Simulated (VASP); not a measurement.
Cu: single point with PBEsol

The system is Cu.

```
Cu
1.0
     2.51950    0.00000    0.00000
    -1.25975    2.18195    0.00000
     0.00000    0.00000    8.23385
Cu
4
Direct
  0.00000 0.00000 0.00000
  0.33333 0.66667 0.25000
  0.00000 0.00000 0.50000
  0.66667 0.33333 0.75000
```

This isn't the form of Cu at room conditions, which is fcc.

```yaml
Program: VASP 6.6.1
Task: single point
Functional: PBEsol
Potentials_or_basis: VASP PAW PBE potentials, release 64 (Cu)
Cutoff: 600 eV
k_mesh: 18 × 18 × 6
Occupations: gaussian, width 0.1 eV
Spin: no spin polarisation
Dipole_correction: no
Further_INCAR_settings: ALGO = Normal; EDIFF = 1e-06; NBANDS = 30
```

The pressure is 0.9 GPa. The band gap on the k mesh is zero (bands 22 and 23 overlap by 5.25 eV).

Levels at points of the mesh, in eV from the Fermi level:
```tsv
k point	band 19	band 20	band 21	band 22	band 23	band 24	band 25	band 26
(0.00, 0.00, 0.00)	-2.13	-1.95	-1.95	-1.65	-1.65	-1.12	4.00	12.82
(0.50, 0.00, 0.00)	-1.51	-1.49	-0.67	0.38	1.03	1.61	4.84	4.85
(0.00, 0.00, 0.50)	-2.26	-2.26	-1.78	-1.78	-1.78	-1.78	7.16	7.16
(0.50, 0.00, 0.50)	-1.52	-1.52	0.06	0.06	1.41	1.41	5.33	5.33
```

Run time: 3.9 min on 1 thread of Intel Xeon 8481C, with other jobs on the host, peak memory 0.3 GiB.

Caveat: the PAW data sets were made with another functional, which shifts forces and pressure a little.
